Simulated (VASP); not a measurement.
# NdAgO4 (Cmmm) in VASP: relaxation of cell and atoms with PBE

Aim: the relaxation of cell and atoms of NdAgO4 with PBE.

All numbers are computed with VASP 6.6.1; they aren't measurements. Logs are shortened: lines on timing, memory, paths and dates and some standing lists are left out, and cuts for length are marked.

## 1. The cell of the first run

The structure is orthorhombic, space group Cmmm (No. 65). Conventional cell: a = 5.274 Å, b = 6.012 Å, c = 5.030 Å, α = 90.00°, β = 90.00°, γ = 90.00°. Nd (site symmetry mmm) has 6 O at 2.29 to 2.73 Å within 3.0 Å. Within 2.7 Å of Ag (site symmetry mmm) lie 8 O at 2.00 to 2.62 Å. Within 1.9 Å of O (site symmetry m2m) lie 1 O at 1.44 Å. O (site symmetry 2/m) has 2 Ag at 2.00 Å and 2 O at 2.64 Å within 2.7 Å.

The cell was generated, and may not be a known phase.

## 2. Relaxation of cell and atoms, PBE

Contents of INCAR:

```
  PREC = Accurate
  ENCUT = 600
  EDIFF = 1E-7
  ISMEAR = 0
  SIGMA = 0.1
  LREAL = False
  LASPH = True
  NELM = 200
  ALGO = Normal
  ISIF = 3
  LWAVE = False
  LCHARG = False
  GGA = PE
  IBRION = 2
  NSW = 100
  EDIFFG = -0.01
  GGA_COMPAT = False
  NELMIN = 4
  LMAXMIX = 6
```

Contents of KPOINTS:

```
Automatic mesh
0
Gamma
  10 10 8
```

Contents of POSCAR:

```
NdAgO4
1.0
    2.6370410590     -3.0058781808      0.0000000000
    2.6370410590      3.0058781808      0.0000000000
    0.0000000000      0.0000000000      5.0297760445
Nd Ag O
1 1 4
Direct
    0.0000000000      0.0000000000      0.0000000000
    0.5000000000      0.5000000000      0.5000000000
    0.6198310983      0.3801689017      0.0000000000
    0.3801689017      0.6198310983      0.0000000000
    0.5000000000      0.0000000000      0.5000000000
    0.0000000000      0.5000000000      0.5000000000
```

Potentials or basis: VASP PAW PBE potentials, release 64 (Nd_3, Ag, O), 4f in core.

Run with:

```sh
$ cat potpaw_PBE.64/Nd_3/POTCAR potpaw_PBE.64/Ag/POTCAR potpaw_PBE.64/O/POTCAR > POTCAR
$ mpirun -np 1 vasp_std > vasp.out
```

OUTCAR:

```text
PREC = Accurate
   ENCUT = 600
   EDIFF = 1E-7
   ISMEAR = 0
   LREAL = False
   LASPH = True
   NELM = 200
   ISIF = 3
   GGA = PE
   IBRION = 2
   NSW = 100
   EDIFFG = -0.01
   NELMIN = 4

 ion  position               nearest neighbor table
   1  0.000  0.000  0.000-   3 2.29   4 2.29   3 2.73   4 2.73   3 2.73   4 2.73   2 3.64   2 3.64
                             2 3.64   2 3.64
   2  0.500  0.500  0.500-   5 2.00   6 2.00   5 2.00   6 2.00   3 2.62   4 2.62   3 2.62   4 2.62
                             1 3.64   1 3.64   1 3.64   1 3.64
   3  0.620  0.380  0.000-   4 1.44   1 2.29   2 2.62   2 2.62   1 2.73   1 2.73
   4  0.380  0.620  0.000-   3 1.44   1 2.29   2 2.62   2 2.62   1 2.73   1 2.73
   5  0.500  0.000  0.500-   2 2.00   2 2.00
   6  0.000  0.500  0.500-   2 2.00   2 2.00

  LATTYP: Found a base centered orthorhombic cell.
 ALAT       =     5.2740821180
 B/A-ratio  =     1.1398677963
 C/A-ratio  =     0.9536779921

  Lattice vectors:

 A1 = (   2.6370410590,  -3.0058781808,   0.0000000000)
 A2 = (   2.6370410590,   3.0058781808,   0.0000000000)
 A3 = (   0.0000000000,   0.0000000000,   5.0297760445)

Analysis of symmetry for initial positions (statically):
=====================================================================
 Subroutine PRICEL returns:
 Original cell was already a primitive cell.

 Routine SETGRP: Setting up the symmetry group for a
 base centered orthorhombic supercell.

 Subroutine GETGRP returns: Found  8 space group operations
 (whereof  8 operations were pure point group operations)
 out of a pool of  8 trial point group operations.

The static configuration has the point symmetry D_2h.

Analysis of symmetry for dynamics (positions and initial velocities):
=====================================================================
 Subroutine PRICEL returns:
 Original cell was already a primitive cell.

 Routine SETGRP: Setting up the symmetry group for a
 base centered orthorhombic supercell.

 Subroutine GETGRP returns: Found  8 space group operations
 (whereof  8 operations were pure point group operations)
 out of a pool of  8 trial point group operations.

The dynamic configuration has the point symmetry D_2h.

 Subroutine INISYM returns: Found  8 space group operations
 (whereof  8 operations are pure point group operations),
 and found     1 'primitive' translations

----------------------------------------------------------------------------------------

                                     Primitive cell

  volume of cell :      79.7383

  direct lattice vectors                    reciprocal lattice vectors
     2.637041059 -3.005878181  0.000000000     0.189606452 -0.166340740  0.000000000
     2.637041059  3.005878181  0.000000000     0.189606452  0.166340740  0.000000000
     0.000000000  0.000000000  5.029776045     0.000000000  0.000000000  0.198816009

  length of vectors
     3.998660924  3.998660924  5.029776045     0.252229753  0.252229753  0.198816009

  position of ions in fractional coordinates (direct lattice)
     0.000000000  0.000000000  0.000000000
     0.500000000  0.500000000  0.500000000
     0.619831098  0.380168902  0.000000000
     0.380168902  0.619831098  0.000000000
     0.500000000  0.000000000  0.500000000
     0.000000000  0.500000000  0.500000000

  ion indices of the primitive-cell ions
   primitive index   ion index
                 1           1
                 2           2
                 3           3
                 4           4
                 5           5
                 6           6

----------------------------------------------------------------------------------------

 KPOINTS: Automatic mesh

Automatic generation of k-mesh.
 Grid dimensions read from file:
 generate k-points for:   10   10    8

 Generating k-lattice:

  Cartesian coordinates                     Fractional coordinates (reciprocal lattice)
     0.018960645 -0.016634074  0.000000000     0.100000000  0.000000000  0.000000000
     0.018960645  0.016634074  0.000000000     0.000000000  0.100000000  0.000000000
     0.000000000  0.000000000  0.024852001     0.000000000  0.000000000  0.125000000

  Length of vectors
     0.025222975  0.025222975  0.024852001

  Shift w.r.t. Gamma in fractional coordinates (k-lattice)
     0.000000000  0.000000000  0.000000000

 Subroutine IBZKPT returns following result:
 ===========================================

 Found    155 irreducible k-points:

 Following reciprocal coordinates:
            Coordinates               Weight
  0.000000  0.000000  0.000000      1.000000
  0.100000  0.000000  0.000000      4.000000
  0.200000  0.000000  0.000000      4.000000
  0.300000  0.000000  0.000000      4.000000
  0.400000  0.000000  0.000000      4.000000
  0.500000  0.000000  0.000000      2.000000
[... 16 lines left out ...]
  0.300000  0.300000  0.000000      2.000000
  0.400000  0.300000  0.000000      4.000000
 [... further k-points ...]
   k-points           NKPTS =    155   k-points in BZ     NKDIM =    155   number of bands    NBANDS=     27
   number of dos      NEDOS =    301   number of ions     NIONS =      6
   total plane-waves  NPLWV =  40960
   dimension x,y,z NGX =    32 NGY =   32 NGZ =   40
   dimension x,y,z NGXF=    64 NGYF=   64 NGZF=   80
   ions per type =               1   1   4
   NGX,Y,Z   is equivalent  to a cutoff of  13.30, 13.30, 13.22 a.u.
   NGXF,Y,Z  is equivalent  to a cutoff of  26.61, 26.61, 26.44 a.u.
 SYSTEM =  unknown system
   PREC   = accura    normal or accurate (medium, high low for compatibility)
   ISTART =      0    job   : 0-new  1-cont  2-samecut
   ICHARG =      2    charge: 1-file 2-atom 10-const
   ISPIN  =      1    spin polarized calculation?
   LNONCOLLINEAR =      F non collinear calculations
   LSORBIT =      F    spin-orbit coupling
   LASPH  =      T    aspherical Exc in radial PAW
   ENCUT  =  600.0 eV  44.10 Ry    6.64 a.u.   7.99  7.99 10.05*2*pi/ulx,y,z
   NELM   =    200;   NELMIN=  4; NELMDL= -5     # of ELM steps
   EDIFF  = 0.1E-06   stopping-criterion for ELM
   LREAL  =      F    real-space projection
   EDIFFG = -.1E-01   stopping-criterion for IOM
   NSW    =    100    number of steps for IOM
   IBRION =      2    ionic relax: 0-MD 1-quasi-New 2-CG
   NFREE  =      1    steps in history (QN), initial steepest desc. (CG)
   ISIF   =      3    stress and relaxation
   ISYM   =      2    0-nonsym 1-usesym 2-fastsym
   POTIM  = 0.5000    time-step for ionic-motion
   TEBEG  =    0.0;   TEEND  =   0.0 temperature during run
   PSTRESS=    0.0 pullay stress
   NELECT =      46.0000    total number of electrons
   NUPDOWN=      -1.0000    fix difference up-down
   EMIN   =  10.00;   EMAX   =-10.00  energy-range for DOS
   EFERMI =   0.00;   METHOD = LEGACY
   ISMEAR =     0;   SIGMA  =   0.10  broadening in eV -4-tet -1-fermi 0-gaus
   EFERMI_NEDOS =   21; number of points for ismear=-14 and -15
   IALGO  =     38    algorithm
   IMIX   =      4    mixing-type and parameters
     AMIX     =   0.40;   BMIX     =  1.00
     AMIX_MAG =   1.60;   BMIX_MAG =  1.00
  volume/ion in A,a.u.               =      13.29        89.68
  Fermi-wavevector in a.u.,A,eV,Ry     =   1.362820  2.575356 25.269803  1.857278
  Thomas-Fermi vector in A             =   2.489276
   LORBIT       =      0    0 simple, 1 ext, 2 COOP (PROOUT), +10 PAW based schemes
   GGA     = PE    functional components
   LHFCALC =     F    Hartree Fock is set to
   AEXX    =    0.0000 exact exchange contribution
   IVDW    =     0    specifies the selected vdW correction
   LEPSILON=     F    determine dielectric tensor
   LRPA    =     F    only Hartree local field effects (RPA)
 conjugate gradient relaxation of ions
 non-spin polarized calculation
 Gauss-broadening in eV      SIGMA  =   0.10
  energy-cutoff  :      600.00
  volume of cell :       79.74
 maximum number of plane-waves:      2685
   NGX = 15   NGY = 15   NGZ = 21

--------------------------------------- Ionic step        1  -------------------------------------------

 number of electron      46.0000001 magnetization

 Free energy of the ion-electron system (eV)
  ---------------------------------------------------
  ext. energy  EPLUGINS =         0.00000000
  ---------------------------------------------------
  free energy    TOTEN  =       -32.27112122 eV

  energy without entropy =      -32.25340314  energy(sigma->0) =      -32.26226218

------------------------ aborting loop because EDIFF is reached ----------------------------------------

  FORCE on cell =-STRESS in cart. coord.  units (eV):
  Direction    XX          YY          ZZ          XY          YZ          ZX
  --------------------------------------------------------------------------------------
  -------------------------------------------------------------------------------------
  Total       -0.1768525      0.0322020      0.2196775     -0.0000000      0.0000000      0.0000000
  in kB       -3.5534886      0.6470333      4.4139690     -0.0000000      0.0000000      0.0000000
  external PRESSURE =       0.5025046 kB  Pullay stress =       0.0000000 kB
[... 101 lines left out ...]
  FREE ENERGIE OF THE ION-ELECTRON SYSTEM (eV)
  ---------------------------------------------------
  free  energy   TOTEN  =       -32.2717559569 eV

  energy  without entropy=      -32.2541216770  energy(sigma->0) =      -32.26293882

[... ionic steps 4 to 10 ...]

--------------------------------------- Ionic step       11  -------------------------------------------

 number of electron      46.0000006 magnetization

------------------------ aborting loop because EDIFF is reached ----------------------------------------
[... 75 lines left out ...]
--------------------------------------- Ionic step       13  -------------------------------------------

 number of electron      46.0000006 magnetization

 Free energy of the ion-electron system (eV)
  ---------------------------------------------------
  ext. energy  EPLUGINS =         0.00000000
  ---------------------------------------------------
  free energy    TOTEN  =       -32.27293812 eV

  energy without entropy =      -32.25576565  energy(sigma->0) =      -32.26435189

 E-fermi :   3.9197     XC(G=0): -10.8988

 val. band max:        3.9110998906   @ k =   0.2000   0.1000   0.2500
 cond. band min:       3.9224530782   @ k =   0.5000   0.2000   0.0000
 fundamental gap:      0.0113531876
 Fermi energy:         3.9196524731

 k-point     1 :       0.0000    0.0000    0.0000
  band No.  band energies     occupation
      1     -34.3503      2.00000
      2     -18.3445      2.00000
      3     -15.7543      2.00000
      4     -15.3060      2.00000
      5     -15.2782      2.00000
      6     -13.4985      2.00000
[... 709 lines left out ...]
     26       8.0449      0.00000
     27       8.2008      0.00000

 [... further k-points ...]

------------------------ aborting loop because EDIFF is reached ----------------------------------------

  FORCE on cell =-STRESS in cart. coord.  units (eV):
  Direction    XX          YY          ZZ          XY          YZ          ZX
  --------------------------------------------------------------------------------------
  -------------------------------------------------------------------------------------
  Total        0.0060069      0.0162867     -0.0234713     -0.0000000      0.0000000      0.0000000
  in kB        0.1203272      0.3262462     -0.4701648     -0.0000000      0.0000000      0.0000000
  external PRESSURE =      -0.0078638 kB  Pullay stress =       0.0000000 kB
[... 21 lines left out ...]
  FREE ENERGIE OF THE ION-ELECTRON SYSTEM (eV)
  ---------------------------------------------------
  free  energy   TOTEN  =       -32.2729381202 eV

  energy  without entropy=      -32.2557656541  energy(sigma->0) =      -32.26435189

 reached required accuracy - stopping structural energy minimisation
```

It took 16 min on 1 thread of Intel Xeon 6975P-C (Granite Rapids), shared host; peak memory 0.53 GiB.

What came out:

```yaml
Free_energy: -32.2729 eV
Relaxed_volume: 13.33 Å³/atom
Relaxed_cell: a = 3.990 Å, b = 3.990 Å, c = 5.072 Å, α = 90.00°, β = 90.00°, γ = 97.97°
Space_group_after_relaxing_to_0.1_Å: Cmmm (No. 65)
Energy_gained_by_relaxing: 0.3 meV/atom
Ionic_steps: 13
Pressure_after_relaxing: 0.0 GPa
Largest_force_after_relaxing: 0.005 eV/Å
Band_gap_on_the_k_mesh: zero (bands 23 and 24 overlap by 0.69 eV)
```

Forces in eV/Å, atoms in the order of the input:
```
Nd   0.000  0.000  0.000
Ag   0.000  0.000  0.000
O    0.000  0.005  0.000
O    0.000 -0.005  0.000
O    0.000  0.000  0.000
O    0.000  0.000  0.000
```

The path:
```csv
step,energy change (eV),largest force (eV/Å),pressure (GPa),volume (Å³)
1,0.0000,0.1530,0.05,79.74
2,0.0004,0.2779,-0.13,79.79
3,-0.0006,0.0391,-0.03,79.76
4,-0.0011,0.0282,0.14,79.74
5,-0.0013,0.0201,0.29,79.73
6,-0.0016,0.0026,0.08,79.91
7,-0.0017,0.0109,-0.08,80.04
8,-0.0018,0.0109,-0.06,80.03
9,-0.0018,0.0196,-0.06,80.02
10,-0.0018,0.0369,-0.05,80.01
11,-0.0018,0.0237,-0.02,80.00
12,-0.0018,0.0115,0.01,79.98
13,-0.0018,0.0052,0.00,79.98
```

Final structure:
```xyz
6
Lattice="2.6187 -3.0109 0.0000 2.6187 3.0109 0.0000 0.0000 0.0000 5.0721" Properties=species:S:1:pos:R:3 pbc="T T T"
Nd    0.0000    0.0000    0.0000
Ag    2.6187    0.0000    2.5360
O     2.6187   -0.7238    0.0000
O     2.6187    0.7238    0.0000
O     3.9281    1.5054    2.5360
O     1.3094    1.5054    2.5360
```

Levels at points of the mesh, in eV from the Fermi level:
| k point | band 20 | band 21 | band 22 | band 23 | band 24 | band 25 | band 26 | band 27 |
| --- | --- | --- | --- | --- | --- | --- | --- | --- |
| (0.00, 0.00, 0.00) | -1.69 | -1.43 | -1.22 | -0.64 | -0.21 | 2.80 | 3.53 | 3.60 |
| (0.50, 0.00, 0.00) | -1.41 | -0.63 | -0.11 | 0.02 | 0.42 | 1.92 | 3.55 | 3.55 |
| (0.50, 0.50, 0.00) | -0.69 | -0.39 | 0.12 | 0.16 | 3.72 | 3.73 | 4.33 | 4.49 |
| (0.00, 0.00, 0.50) | -2.00 | -1.56 | -0.78 | -0.70 | -0.29 | 3.64 | 3.91 | 4.75 |
| (0.50, 0.00, 0.50) | -1.01 | -0.82 | -0.37 | -0.26 | 0.95 | 1.95 | 3.65 | 3.94 |
| (0.50, 0.50, 0.50) | -0.41 | -0.21 | -0.12 | 0.18 | 2.35 | 3.72 | 3.76 | 4.43 |

Caveat: spin-orbit coupling is left out, which moves the levels of the heavy elements; the 4f electrons are frozen in the core, so they carry no moment and show no levels; the run has no spin polarisation.
